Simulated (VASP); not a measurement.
Wanted: the native input for a VASP 6.6.1 run.

- Task: single point
- Functional: LDA
- Potentials or basis: VASP PAW LDA potentials, release 64 (Al, O_h)
- Cutoff: 1340 eV
- k mesh: 12 × 12 × 4
- Occupations: gaussian, width 0.05 eV
- Spin: no spin polarisation
- Dipole correction: no
- Further INCAR settings: ALGO = Normal; EDIFF = 1e-06; NBANDS = 20

The structure of Al2O3 lies in POSCAR:

```
Al2O3
1.0
    2.6707617509      0.0000000000      0.0000000000
   -1.3353808755      2.3129475238      0.0000000000
    0.0000000000      0.0000000000     10.5470742869
Al O
2 3
Direct
    0.0000000000      0.0000000000      0.1469612859
    0.0000000000      0.0000000000      0.8530387141
    0.3333333333      0.6666666667      0.2184227737
    0.6666666667      0.3333333333      0.0000000000
    0.3333333333      0.6666666667      0.7815772263
```

This cell differs from its parent crystal: ratio of the length along z to the lengths across it x 1.2, volume and fractional coordinates fixed.

The input as run:

INCAR

```
PREC = Accurate
ENCUT = 1340
EDIFF = 1E-6
ISMEAR = 0
SIGMA = 0.05
LREAL = False
LASPH = True
NELM = 120
ALGO = Normal
ISIF = 2
LWAVE = False
LCHARG = False
NBANDS = 20
GGA_COMPAT = False
```

KPOINTS

```
Automatic mesh
0
Gamma
  12 12 4
```

Potentials or basis: VASP PAW LDA potentials, release 64 (Al, O_h).

Launch:

```bash
$ cat potpaw_LDA.64/Al/POTCAR potpaw_LDA.64/O_h/POTCAR > POTCAR
$ mpirun -np 1 vasp_std > vasp.out
```

It gave:

```yaml
Pressure: 11.8 GPa
Largest_force: 2.748 eV/Å
Band_gap_on_the_k_mesh: 4.84 eV
```

Caveat: the stress differs along the axes, from -22 to 29 GPa; forces of over 1 eV/Å act on the atoms, so gaps and moduli don't describe the material at rest.

Run time: 12 min on 1 thread of AMD EPYC 7571, on a shared host, peak memory 0.4 GiB.
